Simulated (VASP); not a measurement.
Input of a VASP 6.6.1 run:

Contents of INCAR:

```
SYSTEM = Au
ALGO     = Normal         ! electronic algorithm
EDIFF    = 1E-6           ! SCF threshold, eV
ENCUT    = 500            ! plane-wave cutoff, eV
GGA      = RE             ! functional
GGA_COMPAT= .FALSE.      
ISIF     = 2              ! what is computed and relaxed
ISMEAR   = -1             ! smearing method
LASPH    = .TRUE.         ! aspherical terms in the spheres
LCHARG   = .FALSE.        ! write CHGCAR
LREAL    = .FALSE.        ! projectors in reciprocal space
LWAVE    = .FALSE.        ! write WAVECAR
NBANDS   = 12             ! bands
NELM     = 120            ! most SCF steps
PREC     = Accurate       ! precision mode
SIGMA    = 0.0994         ! smearing width, eV
```

File KPOINTS:

```
k-points
0
G
  7 7 7
  0 0 0
```

The input POSCAR:

```
Au
1.0
    0.0000000000      2.0914659750      2.0914659750
    2.0914659750      0.0000000000      2.0914659750
    2.0914659750      2.0914659750      0.0000000000
Au
1
Direct
    0.0000000000      0.0000000000      0.0000000000
```

Potentials or basis: VASP PAW PBE potentials, release 64 (Au).

Command:

```console
$ cat potpaw_PBE.64/Au/POTCAR > POTCAR
$ mpirun -np 1 vasp_std > vasp.out
```

Question: What does it give for the band gap on the k mesh?

Answer: Zero (an odd number of electrons rules out a gap without spin polarisation).

Question: Estimate the pressure.

Answer: -0.2 GPa.

Caveat: the k points lie up to 0.37 Å⁻¹ apart, too coarse for converged energies and pressures of a metal; the PAW data sets were made with another functional, which shifts forces and pressure a little; spin-orbit coupling is left out, which moves the levels of the heavy elements.

Time and hardware: the revPBE single point behind this needed 2.9 s of wall time on one MPI rank of Intel Xeon 8481C. The host was shared with other jobs.
